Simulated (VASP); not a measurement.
# GaAs (P1) in VASP: notebook

The runs below take GaAs through single point, with PBE.

Everything below comes from runs of VASP 6.6.1. Logs are shortened: lines on timing, memory, paths and dates and some standing lists are left out, and cuts for length are marked.

## (1) The cell of the first run

The typed cell holds 16 atoms: a = 7.528 Å, b = 7.528 Å, c = 6.386 Å, α = 90.00°, β = 90.00°, γ = 120.00°.

## (2) Single point, PBE

File INCAR:

```
ALGO = Normal
EDIFF = 1E-6
ENCUT = 520
GGA = PE
ISIF = 2
ISMEAR = -1
LASPH = T
LCHARG = T
LELF = T
LREAL = Auto
LVHAR = T
LWAVE = F
NBANDS = 86
NELM = 100
PREC = Accurate
SIGMA = 0.052
```

File KPOINTS:

```
k-points
0
Gamma
  3 3 3
```

File POSCAR:

```
GaAs
1.0
    7.5275490000      0.0000000000      0.0000000000
   -3.7637750000      6.5190490000      0.0000000000
    0.0000000000      0.0000000000      6.3864210000
Ga As
8 8
Direct
    0.0093424571      0.0133798657     -0.0210161529
    0.0146566461      0.0032059891      0.4949023874
   -0.0051623179      0.4954827000     -0.0008049892
   -0.0017246855      0.5121449463      0.4954045466
    0.5180354222     -0.0036370336     -0.0178184307
    0.4987165265     -0.0041792906      0.4855841793
    0.5033245970      0.4869535418      0.0191363833
    0.5060484690      0.5027385129      0.5076824719
    0.1405165894      0.3225619258      0.2671779703
    0.3472968096      0.1680251215      0.7577889087
    0.1622462629      0.8406827438      0.2574183569
    0.3415908315      0.6697062716      0.7527751459
    0.6550362803      0.3149916499      0.2649145742
    0.8210626204      0.1498830581      0.7308382896
    0.6746435849      0.8310118546      0.2723982650
    0.8437969304      0.6790062477      0.7425713087
```

Potentials or basis: VASP PAW PBE potentials, release 64 (Ga_d, As).

The run is started by

```
$ cat potpaw_PBE.64/Ga_d/POTCAR potpaw_PBE.64/As/POTCAR > POTCAR
$ mpirun -np 1 vasp_std > vasp.out
```

OUTCAR:

```text
EDIFF = 1E-6
   ENCUT = 520
   GGA = PE
   ISIF = 2
   ISMEAR = -1
   LASPH = T
   LREAL = Auto
   NELM = 100
   PREC = Accurate

 ion  position               nearest neighbor table
   1  0.009  0.013  0.979-  10 2.62  16 2.65  14 2.65   9 2.74  11 2.77  15 2.88
   2  0.015  0.003  0.495-  11 2.53   9 2.55  15 2.63  16 2.64  14 2.69  10 2.74
   3  0.995  0.495  0.999-   9 2.69  16 2.73  12 2.75  11 2.79  13 2.79  14 2.83
   4  0.998  0.512  0.495-   9 2.61  16 2.62  11 2.63  13 2.69  12 2.78  14 2.80
   5  0.518  0.996  0.982-  14 2.55  12 2.59  10 2.65  13 2.76  15 2.80  11 2.92
   6  0.499  0.996  0.486-  13 2.51  15 2.61  14 2.62  11 2.64  12 2.73  10 2.73
[... 8 lines left out ...]
  15  0.675  0.831  0.272-   6 2.61   8 2.62   2 2.63   7 2.77   5 2.80   1 2.88
  16  0.844  0.679  0.743-   4 2.62   2 2.64   1 2.65   8 2.66   3 2.73   7 2.84

  LATTYP: Found a hexagonal cell.
 ALAT       =     7.5275490000
 C/A-ratio  =     0.8484064335

  Lattice vectors:

 A1 = (   7.5275490000,   0.0000000000,   0.0000000000)
 A2 = (  -3.7637750000,   6.5190490000,   0.0000000000)
 A3 = (   0.0000000000,   0.0000000000,   6.3864210000)

Analysis of symmetry for initial positions (statically):
=====================================================================
 Subroutine PRICEL returns:
 Original cell was already a primitive cell.

 Routine SETGRP: Setting up the symmetry group for a
 hexagonal supercell.

 Subroutine GETGRP returns: Found  1 space group operations
 (whereof  1 operations were pure point group operations)
 out of a pool of 24 trial point group operations.

The static configuration has the point symmetry C_1 .

Analysis of symmetry for dynamics (positions and initial velocities):
=====================================================================
 Subroutine PRICEL returns:
 Original cell was already a primitive cell.

 Routine SETGRP: Setting up the symmetry group for a
 hexagonal supercell.

 Subroutine GETGRP returns: Found  1 space group operations
 (whereof  1 operations were pure point group operations)
 out of a pool of 24 trial point group operations.

The dynamic configuration has the point symmetry C_1 .

 Subroutine INISYM returns: Found  1 space group operations
 (whereof  1 operations are pure point group operations),
 and found     1 'primitive' translations

----------------------------------------------------------------------------------------

                                     Primitive cell

  volume of cell :     313.3974

  direct lattice vectors                    reciprocal lattice vectors
     7.527549000  0.000000000  0.000000000     0.132845366  0.076698314  0.000000000
    -3.763775000  6.519049000  0.000000000     0.000000000  0.153396607  0.000000000
     0.000000000  0.000000000  6.386421000     0.000000000  0.000000000  0.156582223

  length of vectors
     7.527549000  7.527549543  6.386421000     0.153396618  0.153396607  0.156582223

  position of ions in fractional coordinates (direct lattice)
     0.009342457  0.013379866  0.978983847
     0.014656646  0.003205989  0.494902387
     0.994837682  0.495482700  0.999195011
     0.998275314  0.512144946  0.495404547
     0.518035422  0.996362966  0.982181569
     0.498716526  0.995820709  0.485584179
[... 8 lines left out ...]
     0.674643585  0.831011855  0.272398265
     0.843796930  0.679006248  0.742571309

  ion indices of the primitive-cell ions
   primitive index   ion index
                 1           1
                 2           2
                 3           3
                 4           4
                 5           5
                 6           6
[... 8 lines left out ...]
                15          15
                16          16

----------------------------------------------------------------------------------------

 KPOINTS: k-points

Automatic generation of k-mesh.
 Grid dimensions read from file:
 generate k-points for:    3    3    3

 Generating k-lattice:

  Cartesian coordinates                     Fractional coordinates (reciprocal lattice)
     0.044281789  0.025566105  0.000000000     0.333333333  0.000000000  0.000000000
     0.000000000  0.051132202  0.000000000     0.000000000  0.333333333  0.000000000
     0.000000000  0.000000000  0.052194074     0.000000000  0.000000000  0.333333333

  Length of vectors
     0.051132206  0.051132202  0.052194074

  Shift w.r.t. Gamma in fractional coordinates (k-lattice)
     0.000000000  0.000000000  0.000000000

 Subroutine IBZKPT returns following result:
 ===========================================

 Found     14 irreducible k-points:

 Following reciprocal coordinates:
            Coordinates               Weight
  0.000000  0.000000  0.000000      1.000000
  0.333333 -0.000000  0.000000      2.000000
  0.000000  0.333333  0.000000      2.000000
 -0.333333  0.333333  0.000000      2.000000
  0.333333  0.333333  0.000000      2.000000
  0.000000  0.000000  0.333333      2.000000
  0.333333 -0.000000  0.333333      2.000000
  0.000000  0.333333  0.333333      2.000000
 -0.333333  0.333333  0.333333      2.000000
 -0.333333  0.000000  0.333333      2.000000
  0.000000 -0.333333  0.333333      2.000000
  0.333333 -0.333333  0.333333      2.000000
  0.333333  0.333333  0.333333      2.000000
 -0.333333 -0.333333  0.333333      2.000000
   k-points           NKPTS =     14   k-points in BZ     NKDIM =     14   number of bands    NBANDS=     86
   number of dos      NEDOS =    301   number of ions     NIONS =     16
   total plane-waves  NPLWV = 150528
   dimension x,y,z NGX =    56 NGY =   56 NGZ =   48
   dimension x,y,z NGXF=   112 NGYF=  112 NGZF=   96
   ions per type =               8   8
   NGX,Y,Z   is equivalent  to a cutoff of  12.37, 12.37, 12.49 a.u.
   NGXF,Y,Z  is equivalent  to a cutoff of  24.74, 24.74, 24.99 a.u.
 SYSTEM =  unknown system
   PREC   = accura    normal or accurate (medium, high low for compatibility)
   ISTART =      0    job   : 0-new  1-cont  2-samecut
   ICHARG =      2    charge: 1-file 2-atom 10-const
   ISPIN  =      1    spin polarized calculation?
   LNONCOLLINEAR =      F non collinear calculations
   LSORBIT =      F    spin-orbit coupling
   LASPH  =      T    aspherical Exc in radial PAW
   ENCUT  =  520.0 eV  38.22 Ry    6.18 a.u.  14.00 14.00 11.87*2*pi/ulx,y,z
   NELM   =    100;   NELMIN=  2; NELMDL= -5     # of ELM steps
   EDIFF  = 0.1E-05   stopping-criterion for ELM
   LREAL  =      T    real-space projection
   EDIFFG = 0.1E-04   stopping-criterion for IOM
   NSW    =      0    number of steps for IOM
   IBRION =     -1    ionic relax: 0-MD 1-quasi-New 2-CG
   NFREE  =      0    steps in history (QN), initial steepest desc. (CG)
   ISIF   =      2    stress and relaxation
   ISYM   =      2    0-nonsym 1-usesym 2-fastsym
   POTIM  = 0.5000    time-step for ionic-motion
   TEBEG  =    0.0;   TEEND  =   0.0 temperature during run
   PSTRESS=    0.0 pullay stress
   NELECT =     144.0000    total number of electrons
   NUPDOWN=      -1.0000    fix difference up-down
   EMIN   =  10.00;   EMAX   =-10.00  energy-range for DOS
   EFERMI =   0.00;   METHOD = LEGACY
   ISMEAR =    -1;   SIGMA  =   0.05  broadening in eV -4-tet -1-fermi 0-gaus
   EFERMI_NEDOS =   21; number of points for ismear=-14 and -15
   IALGO  =     38    algorithm
   IMIX   =      4    mixing-type and parameters
     AMIX     =   0.40;   BMIX     =  1.00
     AMIX_MAG =   1.60;   BMIX_MAG =  1.00
  volume/ion in A,a.u.               =      19.59       132.18
  Fermi-wavevector in a.u.,A,eV,Ry     =   1.263273  2.387240 21.712974  1.595859
  Thomas-Fermi vector in A             =   2.396638
   LORBIT       =      0    0 simple, 1 ext, 2 COOP (PROOUT), +10 PAW based schemes
   GGA     = PE    functional components
   LHFCALC =     F    Hartree Fock is set to
   AEXX    =    0.0000 exact exchange contribution
   IVDW    =     0    specifies the selected vdW correction
   LEPSILON=     F    determine dielectric tensor
   LRPA    =     F    only Hartree local field effects (RPA)
 non-spin polarized calculation
  energy-cutoff  :      520.00
  volume of cell :      313.40
 maximum number of plane-waves:      8454
   NGX = 27   NGY = 27   NGZ = 23

 number of electron     144.0000033 magnetization

 Free energy of the ion-electron system (eV)
  ---------------------------------------------------
  ext. energy  EPLUGINS =         0.00000000
  ---------------------------------------------------
  free energy    TOTEN  =       -60.40754792 eV

  energy without entropy =      -60.35871033  energy(sigma->0) =      -60.38312913

 E-fermi :   5.2105     XC(G=0): -10.5789

 val. band max:        5.1908382216   @ k =   0.0000   0.0000   0.3333
 cond. band min:       5.2376591355   @ k =   0.0000   0.0000   0.0000
 fundamental gap:      0.0468209138
 Fermi energy:         5.2105000772

 k-point     1 :       0.0000    0.0000    0.0000
  band No.  band energies     occupation
      1      -9.7124      2.00000
      2      -9.6999      2.00000
      3      -9.6890      2.00000
      4      -9.5858      2.00000
      5      -9.5778      2.00000
      6      -9.5722      2.00000
[... 76 lines left out ...]
     83       7.8910      0.00000
     84       8.3424      0.00000

 k-point     2 :       0.3333   -0.0000    0.0000
  band No.  band energies     occupation
      1      -9.6897      2.00000
      2      -9.6775      2.00000
      3      -9.6675      2.00000
      4      -9.6073      2.00000
      5      -9.5831      2.00000
      6      -9.5746      2.00000
[... 1033 lines left out ...]
     83       9.2950      0.00000
     84       9.4921      0.00000

 k-point    14 :      -0.3333   -0.3333    0.3333
  band No.  band energies     occupation
      1      -9.6480      2.00000
      2      -9.6366      2.00000
      3      -9.6304      2.00000
      4      -9.6072      2.00000
      5      -9.5876      2.00000
      6      -9.5576      2.00000
[... 76 lines left out ...]
     83       9.3315      0.00000
     84       9.4693      0.00000
 [bands above 84 left out]

------------------------ aborting loop because EDIFF is reached ----------------------------------------

  FORCE on cell =-STRESS in cart. coord.  units (eV):
  Direction    XX          YY          ZZ          XY          YZ          ZX
  --------------------------------------------------------------------------------------
  -------------------------------------------------------------------------------------
  Total        2.0025756      2.9560249      7.1758418     -0.5635156     -0.3825513     -0.4424202
  in kB       10.2377404     15.1120467     36.6849604     -2.8808534     -1.9557122     -2.2617789
  external PRESSURE =      20.6782492 kB  Pullay stress =       0.0000000 kB

 VOLUME and BASIS-vectors are now :
 -----------------------------------------------------------------------------
  energy-cutoff  :      520.00
  volume of cell :      313.40
      direct lattice vectors                 reciprocal lattice vectors
     7.527549000  0.000000000  0.000000000     0.132845366  0.076698314  0.000000000
    -3.763775000  6.519049000  0.000000000     0.000000000  0.153396607  0.000000000
     0.000000000  0.000000000  6.386421000     0.000000000  0.000000000  0.156582223

 POSITION                                       TOTAL-FORCE (eV/Angst)
 -----------------------------------------------------------------------------------
      0.01997      0.08722      6.25220        -0.042045     -0.056271      0.356831
      0.09826      0.02090      3.16065        -0.080103      0.059711      0.192674
      5.62380      3.23008      6.38128        -0.029592      0.032853     -0.174482
      5.58697      3.33870      3.16386         0.097171     -0.069265      0.129635
      0.14945      6.49534      6.27262        -0.165949     -0.095230      0.526849
      0.00607      6.49180      3.10114        -0.153959     -0.452373      0.145587
[... 8 lines left out ...]
      1.95067      5.41741      1.73965        -0.064356     -0.236334     -0.696650
      3.79610      4.42648      4.74237        -0.044117     -0.449913      0.481711
 -----------------------------------------------------------------------------------
    total drift:                               -0.003764     -0.001407     -0.012905

  FREE ENERGIE OF THE ION-ELECTRON SYSTEM (eV)
  ---------------------------------------------------
  free  energy   TOTEN  =       -60.4075479249 eV

  energy  without entropy=      -60.3587103301  energy(sigma->0) =      -60.38312913
```

Wall time 7.2 min (1 thread of Intel Xeon Platinum 8559C (Emerald Rapids), shared host); peak memory 0.49 GiB.

Results:

| Quantity | Value |
| --- | --- |
| Free energy | -60.4075 eV |
| Pressure | 2.1 GPa |
| Largest force | 0.738 eV/Å |
| Band gap on the k mesh | zero (band 72 reaches 5.60 eV, above the bottom of band 73 at 4.66 eV) |

Forces on the atoms (eV/Å):
```
Ga  -0.042 -0.056  0.357
Ga  -0.080  0.060  0.193
Ga  -0.030  0.033 -0.174
Ga   0.097 -0.069  0.130
Ga  -0.166 -0.095  0.527
Ga  -0.154 -0.452  0.146
Ga  -0.208  0.264 -0.065
Ga  -0.142 -0.170  0.082
As   0.427  0.437 -0.285
As  -0.194  0.185 -0.122
As   0.395 -0.166 -0.526
As  -0.197 -0.425  0.129
As   0.113  0.516 -0.386
As   0.290  0.627  0.211
As  -0.064 -0.236 -0.697
As  -0.044 -0.450  0.482
```

## (3) Single point, PBE

This run uses another cell than the first one, of 20.06 Å³/atom, 1.024 times its volume.

File INCAR:

```
SYSTEM = GaAs
  ALGO = Normal
  EDIFF = 1E-6
  ENCUT = 520
  GGA = PE
  ISIF = 2
  ISMEAR = -1
  LASPH = .TRUE.
  LCHARG = .TRUE.
  LELF = .TRUE.
  LREAL = Auto
  LVHAR = .TRUE.
  LWAVE = .FALSE.
  NBANDS = 86
  NELM = 60
  PREC = Accurate
  SIGMA = 0.052
```

File KPOINTS:

```
k-points
0
G
  3 3 3
  0 0 0
```

File POSCAR:

```
GaAs
1.0
    7.5876000000      0.0000000000      0.0000000000
   -3.7938000000      6.5710540000      0.0000000000
    0.0000000000      0.0000000000      6.4373690000
Ga As
8 8
Direct
    0.0146879746      0.0192681418     -0.0226011590
    0.0200511899     -0.0003749779      0.4920117209
   -0.0077798401      0.4892974552     -0.0000537487
    0.0007309550      0.5151123397      0.4952879041
    0.5253545491     -0.0030059105     -0.0228700576
    0.4898560184     -0.0097594693      0.4795022625
    0.5045043921      0.4825271562      0.0260371900
    0.5096005310      0.5084767223      0.5101170991
    0.1325063524      0.3221973218      0.2734413702
    0.3488292056      0.1716193475      0.7626070527
    0.1615843574      0.8417759160      0.2566826603
    0.3407516921      0.6605151928      0.7528613009
    0.6536853537      0.3062438689      0.2683770342
    0.8193707664      0.1439415960      0.7279607554
    0.6751548060      0.8241094960      0.2794017245
    0.8472622537      0.6837645833      0.7438470593
```

Potentials or basis: VASP PAW PBE potentials, release 64 (Ga_d, As).

The run is started by

```
$ cat potpaw_PBE.64/Ga_d/POTCAR potpaw_PBE.64/As/POTCAR > POTCAR
$ mpirun -np 1 vasp_std > vasp.out
```

Run time: 7.3 min. Hardware: 1 thread of Intel Xeon Platinum 8559C (Emerald Rapids), shared host; peak memory 0.51 GiB.

The run converged. Its results:

| Item | Value |
| --- | --- |
| Free energy | -60.2539 eV |
| Pressure | 0.8 GPa |
| Largest force | 0.856 eV/Å |
| Band gap on the k mesh | zero (band 72 reaches 5.33 eV, above the bottom of band 73 at 4.44 eV) |

Forces on the atoms (eV/Å):
```
Ga  -0.091 -0.067  0.330
Ga  -0.262  0.230  0.291
Ga  -0.053  0.082 -0.278
Ga  -0.048 -0.036  0.203
Ga  -0.285 -0.228  0.455
Ga   0.073 -0.546  0.344
Ga  -0.202  0.304 -0.019
Ga  -0.016 -0.427  0.159
As   0.611  0.305 -0.294
As  -0.056  0.154 -0.243
As   0.465 -0.302 -0.651
As  -0.355 -0.130  0.286
As   0.059  0.734 -0.375
As   0.287  0.590  0.078
As  -0.186 -0.067 -0.794
As   0.058 -0.595  0.508
```

Stress tensor (GPa, compression positive):
```
-0.04 -0.13 -0.50
-0.13  0.35 -0.42
-0.50 -0.42  1.95
```

Levels at points of the mesh, in eV from the Fermi level:
```
           k point  band 68  band 69  band 70  band 71  band 72  band 73  band 74  band 75  band 76  band 77
(0.00, 0.00, 0.00)    -0.03     0.15     0.19     0.23     0.36     0.40     1.01     1.13     1.28     1.42
```
